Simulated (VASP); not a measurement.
# HfH (P1) in VASP: relaxation of cell and atoms with PBE

Aim: the relaxation of cell and atoms of HfH with PBE.

All numbers are computed with VASP 6.6.1; they aren't measurements. Logs are shortened: lines on timing, memory, paths and dates and some standing lists are left out, and cuts for length are marked.

### 1 The cell of the first run

The typed cell holds 4 atoms: a = 3.262 Å, b = 3.156 Å, c = 5.443 Å, α = 72.71°, β = 72.19°, γ = 57.63°.

### 2 Relaxation of cell and atoms, PBE

The input, INCAR:

```
SYSTEM = HfH
  ALGO = Fast
  EDIFF = 1E-6
  EDIFFG = -0.025
  ENCUT = 600
  GGA = PE
  IBRION = 2
  ISIF = 3
  ISMEAR = 0
  LASPH = .TRUE.
  LCHARG = .FALSE.
  LREAL = .FALSE.
  LWAVE = .FALSE.
  NELM = 80
  NSW = 80
  PREC = Accurate
  SIGMA = 0.2
```

The input, KPOINTS:

```
k-points
0
G
  8 8 8
  0 0 0
```

The input, POSCAR:

```
HfH
1.0
    0.0258720032      2.3231870744      2.2895938356
    2.1943424792      2.2671340793      0.0819249983
   -2.2219034105      4.4799040918     -2.1489957817
Hf H
2 2
Direct
    0.5111015296      0.5218749940      0.5013753269
    0.9764675997     -0.0264236190      1.0075819415
    0.7640888137      0.7705605973      0.7530842097
    0.2483420571      0.2339880277      0.2379585218
```

Potentials or basis: VASP PAW PBE potentials, release 64 (Hf_pv, H).

Run with:

```
$ cat potpaw_PBE.64/Hf_pv/POTCAR potpaw_PBE.64/H/POTCAR > POTCAR
$ mpirun -np 1 vasp_std > vasp.out
```

OUTCAR:

```text
SYSTEM = HfH
   EDIFF = 1E-6
   EDIFFG = -0.025
   ENCUT = 600
   GGA = PE
   IBRION = 2
   ISIF = 3
   ISMEAR = 0
   LASPH = .TRUE.
   LREAL = .FALSE.
   NELM = 80
   NSW = 80
   PREC = Accurate

 ion  position               nearest neighbor table
   1  0.511  0.522  0.501-   4 2.15   3 2.20   3 2.23   4 2.23   3 2.28   2 3.02   2 3.07   2 3.13
                             2 3.16   2 3.20   2 3.33
   2  0.976  0.974  0.008-   3 2.10   4 2.13   4 2.14   4 2.26   3 2.32   3 2.35   1 3.02   1 3.07
                             1 3.13   1 3.16   1 3.20   1 3.33
   3  0.764  0.771  0.753-   2 2.10   1 2.20   1 2.23   1 2.28   2 2.32   2 2.35
   4  0.248  0.234  0.238-   2 2.13   2 2.14   1 2.15   1 2.23   2 2.26

  Warning from LATTYP: Got some problem with cell dimensions!
  Tried to take original basis but could not verify dimensions!
  LATTYP: Found a triclinic cell.
 ALAT       =     5.6235666815
 B/A-ratio  =     0.5800442931
 C/A-ratio  =     0.9638042018
 COS(alpha) =     0.0046087394
 COS(beta)  =     0.1620205571
 COS(gamma) =     0.8804934950

  Lattice vectors:

 A1 = (   2.2202144824,   4.5903211537,   2.3715188339)
 A2 = (   0.0258720032,   2.3231870744,   2.2895938356)
 A3 = (   4.4162458897,  -2.2127700125,   2.2309207800)

Analysis of symmetry for initial positions (statically):
=====================================================================
 Subroutine PRICEL returns:
 Original cell was already a primitive cell.

 Routine SETGRP: Setting up the symmetry group for a
 triclinic supercell.

 Subroutine GETGRP returns: Found  1 space group operations
 (whereof  1 operations were pure point group operations)
 out of a pool of  2 trial point group operations.

The static configuration has the point symmetry C_1 .

Analysis of symmetry for dynamics (positions and initial velocities):
=====================================================================
 Subroutine PRICEL returns:
 Original cell was already a primitive cell.

 Routine SETGRP: Setting up the symmetry group for a
 triclinic supercell.

 Subroutine GETGRP returns: Found  1 space group operations
 (whereof  1 operations were pure point group operations)
 out of a pool of  2 trial point group operations.

The dynamic configuration has the point symmetry C_1 .

 Subroutine INISYM returns: Found  1 space group operations
 (whereof  1 operations are pure point group operations),
 and found     1 'primitive' translations

----------------------------------------------------------------------------------------

                                     Primitive cell

  volume of cell :      44.4381

  direct lattice vectors                    reciprocal lattice vectors
     0.025872003  2.323187074  2.289593836    -0.117896134  0.102020686  0.334573346
     2.194342479  2.267134079  0.081924998     0.343166949  0.113228511 -0.118767541
    -2.221903410  4.479904092 -2.148995782    -0.112527121  0.113011938 -0.113398529

  length of vectors
     3.261917760  3.156223622  5.442846526     0.369116570  0.380381361  0.195686682

  position of ions in fractional coordinates (direct lattice)
     0.511101530  0.521874994  0.501375327
     0.976467600  0.973576381  0.007581941
     0.764088814  0.770560597  0.753084210
     0.248342057  0.233988028  0.237958522

  ion indices of the primitive-cell ions
   primitive index   ion index
                 1           1
                 2           2
                 3           3
                 4           4

----------------------------------------------------------------------------------------

 KPOINTS: k-points

Automatic generation of k-mesh.
 Grid dimensions read from file:
 generate k-points for:    8    8    8

 Generating k-lattice:

  Cartesian coordinates                     Fractional coordinates (reciprocal lattice)
    -0.014737017  0.012752586  0.041821668     0.125000000 -0.000000000 -0.000000000
     0.042895869  0.014153564 -0.014845943     0.000000000  0.125000000 -0.000000000
    -0.014065890  0.014126492 -0.014174816     0.000000000  0.000000000  0.125000000

  Length of vectors
     0.046139571  0.047547670  0.024460835

  Shift w.r.t. Gamma in fractional coordinates (k-lattice)
     0.000000000  0.000000000  0.000000000

 Subroutine IBZKPT returns following result:
 ===========================================

 Found    260 irreducible k-points:

 Following reciprocal coordinates:
            Coordinates               Weight
  0.000000  0.000000  0.000000      1.000000
  0.125000 -0.000000 -0.000000      2.000000
  0.250000 -0.000000 -0.000000      2.000000
  0.375000 -0.000000  0.000000      2.000000
  0.500000 -0.000000 -0.000000      1.000000
 -0.000000  0.125000  0.000000      2.000000
[... 16 lines left out ...]
  0.125000  0.375000 -0.000000      2.000000
  0.250000  0.375000  0.000000      2.000000
 [... further k-points ...]
   k-points           NKPTS =    260   k-points in BZ     NKDIM =    260   number of bands    NBANDS=     15
   number of dos      NEDOS =    301   number of ions     NIONS =      4
   total plane-waves  NPLWV =  37632
   dimension x,y,z NGX =    28 NGY =   28 NGZ =   48
   dimension x,y,z NGXF=    56 NGYF=   56 NGZF=   96
   ions per type =               2   2
   NGX,Y,Z   is equivalent  to a cutoff of  14.27, 14.75, 14.66 a.u.
   NGXF,Y,Z  is equivalent  to a cutoff of  28.54, 29.50, 29.32 a.u.
 SYSTEM =  HfH
   PREC   = accura    normal or accurate (medium, high low for compatibility)
   ISTART =      0    job   : 0-new  1-cont  2-samecut
   ICHARG =      2    charge: 1-file 2-atom 10-const
   ISPIN  =      1    spin polarized calculation?
   LNONCOLLINEAR =      F non collinear calculations
   LSORBIT =      F    spin-orbit coupling
   LASPH  =      T    aspherical Exc in radial PAW
   ENCUT  =  600.0 eV  44.10 Ry    6.64 a.u.   6.51  6.30 10.87*2*pi/ulx,y,z
   NELM   =     80;   NELMIN=  2; NELMDL= -5     # of ELM steps
   EDIFF  = 0.1E-05   stopping-criterion for ELM
   LREAL  =      F    real-space projection
   EDIFFG = -.3E-01   stopping-criterion for IOM
   NSW    =     80    number of steps for IOM
   IBRION =      2    ionic relax: 0-MD 1-quasi-New 2-CG
   NFREE  =      1    steps in history (QN), initial steepest desc. (CG)
   ISIF   =      3    stress and relaxation
   ISYM   =      2    0-nonsym 1-usesym 2-fastsym
   POTIM  = 0.5000    time-step for ionic-motion
   TEBEG  =    0.0;   TEEND  =   0.0 temperature during run
   PSTRESS=    0.0 pullay stress
   NELECT =      22.0000    total number of electrons
   NUPDOWN=      -1.0000    fix difference up-down
   EMIN   =  10.00;   EMAX   =-10.00  energy-range for DOS
   EFERMI =   0.00;   METHOD = LEGACY
   ISMEAR =     0;   SIGMA  =   0.20  broadening in eV -4-tet -1-fermi 0-gaus
   EFERMI_NEDOS =   21; number of points for ismear=-14 and -15
   IALGO  =     68    algorithm
   IMIX   =      4    mixing-type and parameters
     AMIX     =   0.40;   BMIX     =  1.00
     AMIX_MAG =   1.60;   BMIX_MAG =  1.00
  volume/ion in A,a.u.               =      11.11        74.97
  Fermi-wavevector in a.u.,A,eV,Ry     =   1.295082  2.447350 22.820203  1.677238
  Thomas-Fermi vector in A             =   2.426624
   LORBIT       =      0    0 simple, 1 ext, 2 COOP (PROOUT), +10 PAW based schemes
   GGA     = PE    functional components
   LHFCALC =     F    Hartree Fock is set to
   AEXX    =    0.0000 exact exchange contribution
   IVDW    =     0    specifies the selected vdW correction
   LEPSILON=     F    determine dielectric tensor
   LRPA    =     F    only Hartree local field effects (RPA)
 conjugate gradient relaxation of ions
 non-spin polarized calculation
 RMM-DIIS sequential band-by-band and
 Gauss-broadening in eV      SIGMA  =   0.20
  energy-cutoff  :      600.00
  volume of cell :       44.44
 maximum number of plane-waves:      1501
 NGX is ok and might be reduce to    28
   NGX = 13   NGY = 13   NGZ = 21

--------------------------------------- Ionic step        1  -------------------------------------------

 number of electron      22.0000000 magnetization

 Free energy of the ion-electron system (eV)
  ---------------------------------------------------
  ext. energy  EPLUGINS =         0.00000000
  ---------------------------------------------------
  free energy    TOTEN  =       -27.42642161 eV

  energy without entropy =      -27.36870023  energy(sigma->0) =      -27.39756092

------------------------ aborting loop because EDIFF is reached ----------------------------------------

  FORCE on cell =-STRESS in cart. coord.  units (eV):
  Direction    XX          YY          ZZ          XY          YZ          ZX
  --------------------------------------------------------------------------------------
  -------------------------------------------------------------------------------------
  Total        2.4288249      2.1129221      2.3828202      0.0444166     -1.3278998     -0.4956492
  in kB       87.5692256     76.1796171     85.9105642      1.6014041    -47.8763023    -17.8702132
  external PRESSURE =      83.2198023 kB  Pullay stress =       0.0000000 kB
[... 95 lines left out ...]
  FREE ENERGIE OF THE ION-ELECTRON SYSTEM (eV)
  ---------------------------------------------------
  free  energy   TOTEN  =       -27.5450827769 eV

  energy  without entropy=      -27.4917948745  energy(sigma->0) =      -27.51843883

[... ionic steps 4 to 14 ...]

--------------------------------------- Ionic step       15  -------------------------------------------

 number of electron      22.0000000 magnetization

------------------------ aborting loop because EDIFF is reached ----------------------------------------
[... 71 lines left out ...]
--------------------------------------- Ionic step       17  -------------------------------------------

 number of electron      22.0000001 magnetization

 Free energy of the ion-electron system (eV)
  ---------------------------------------------------
  ext. energy  EPLUGINS =         0.00000000
  ---------------------------------------------------
  free energy    TOTEN  =       -27.61515839 eV

  energy without entropy =      -27.56881274  energy(sigma->0) =      -27.59198557

 E-fermi :   5.2872     XC(G=0): -11.6196

 val. band max:        5.2602398685   @ k =  -0.3750  -0.3750   0.3750
 cond. band min:       5.3138448462   @ k =   0.5000  -0.0000   0.1250
 fundamental gap:      0.0536049777
 Fermi energy:         5.2872120452

 k-point     1 :       0.0000    0.0000    0.0000
  band No.  band energies     occupation
      1     -25.6340      2.00000
      2     -24.9691      2.00000
      3     -24.9684      2.00000
      4     -24.8794      2.00000
      5     -24.8744      2.00000
      6     -24.8736      2.00000
      7      -4.6059      2.00000
      8       0.3140      2.00000
      9       1.1954      2.00000
     10       5.8436      0.00008
     11       5.8503      0.00007
     12       6.4184      0.00000
     13       6.4418      0.00000
     14       6.4474      0.00000
[... 401 lines left out ...]
      2     -25.4024      2.00000
      3     -25.2146      2.00000
      4     -25.1032      2.00000
      5     -25.0019      2.00000
      6     -24.9495      2.00000
      7      -1.8942      2.00000
      8      -1.3151      2.00000
      9       3.6323      2.00000
     10       3.7087      2.00000
     11       4.8569      1.99765
     12       5.6760      0.00598
     13       6.6070      0.00000
     14       8.0341      0.00000
     15       8.8656      0.00000

 [... further k-points ...]

------------------------ aborting loop because EDIFF is reached ----------------------------------------

  FORCE on cell =-STRESS in cart. coord.  units (eV):
  Direction    XX          YY          ZZ          XY          YZ          ZX
  --------------------------------------------------------------------------------------
  -------------------------------------------------------------------------------------
  Total        0.0113511      0.0257297      0.0186083      0.0048603     -0.0106078     -0.0006232
  in kB        0.3899252      0.8838469      0.6392185      0.1669560     -0.3643923     -0.0214062
  external PRESSURE =       0.6376636 kB  Pullay stress =       0.0000000 kB
[... 19 lines left out ...]
  FREE ENERGIE OF THE ION-ELECTRON SYSTEM (eV)
  ---------------------------------------------------
  free  energy   TOTEN  =       -27.6151583950 eV

  energy  without entropy=      -27.5688127370  energy(sigma->0) =      -27.59198557

 reached required accuracy - stopping structural energy minimisation
```

Wall time 41 min (1 thread of Oxide Virtual Turin-like, shared host); peak memory 0.34 GiB.

What came out:

```
Free energy                           : -27.6152 eV
Relaxed volume                        : 11.66 Å³/atom
Relaxed cell                          : a = 3.205 Å, b = 3.205 Å, c = 5.557 Å, α = 73.29°, β = 73.29°, γ = 60.02°
Space group after relaxing (to 0.1 Å) : Fm-3m (No. 225)
Energy gained by relaxing             : 47.2 meV/atom
Ionic steps                           : 17
Pressure after relaxing               : 0.1 GPa
Largest force after relaxing          : 0.016 eV/Å
Band gap on the k mesh                : zero (bands 11 and 12 overlap by 2.04 eV)
```

Forces on the atoms (eV/Å):
```
Hf  -0.002  0.001 -0.003
Hf  -0.002  0.015 -0.002
H    0.009 -0.012  0.006
H   -0.006 -0.004 -0.002
```

Step by step:
| step | energy change (eV) | largest force (eV/Å) | pressure (GPa) | volume (Å³) |
| --- | --- | --- | --- | --- |
| 1 | 0.0000 | 0.7988 | 8.32 | 44.44 |
| 2 | -0.1147 | 0.4321 | -3.79 | 48.24 |
| 3 | -0.1187 | 0.4783 | -2.09 | 47.61 |
| 4 | -0.1513 | 0.3501 | -0.98 | 47.15 |
| 5 | -0.1613 | 0.2330 | 0.14 | 46.73 |
| 6 | -0.1713 | 0.1386 | 0.18 | 46.69 |
| 7 | -0.1783 | 0.1776 | 0.32 | 46.62 |
| 8 | -0.1821 | 0.1362 | -0.41 | 46.85 |
| 9 | -0.1826 | 0.1179 | -0.77 | 46.97 |
| 10 | -0.1856 | 0.1015 | 0.04 | 46.68 |
| 11 | -0.1861 | 0.1115 | 0.51 | 46.52 |
| 12 | -0.1879 | 0.0468 | 0.07 | 46.66 |
| 13 | -0.1880 | 0.0522 | -0.03 | 46.70 |
| 14 | -0.1884 | 0.0301 | -0.06 | 46.70 |
| 15 | -0.1886 | 0.0409 | -0.08 | 46.71 |
| 16 | -0.1886 | 0.0304 | -0.08 | 46.71 |
| 17 | -0.1887 | 0.0158 | 0.06 | 46.64 |

Final structure:
```
Hf H
1.0
     0.00016    2.26571    2.26710
     2.26709    2.26517    0.00021
    -2.27134    4.53456   -2.27242
Hf H
2 2
Cartesian
  -0.0013 4.5317 -0.0015
  -0.0038 9.0625 -0.0047
  -0.0081 6.8039 -0.0075
  0.0030 2.2655 0.0010
```

Caveat: spin-orbit coupling is left out, which moves the levels of the heavy elements.

The gap in the log of VASP goes by the Fermi energy; the results here count the filled bands.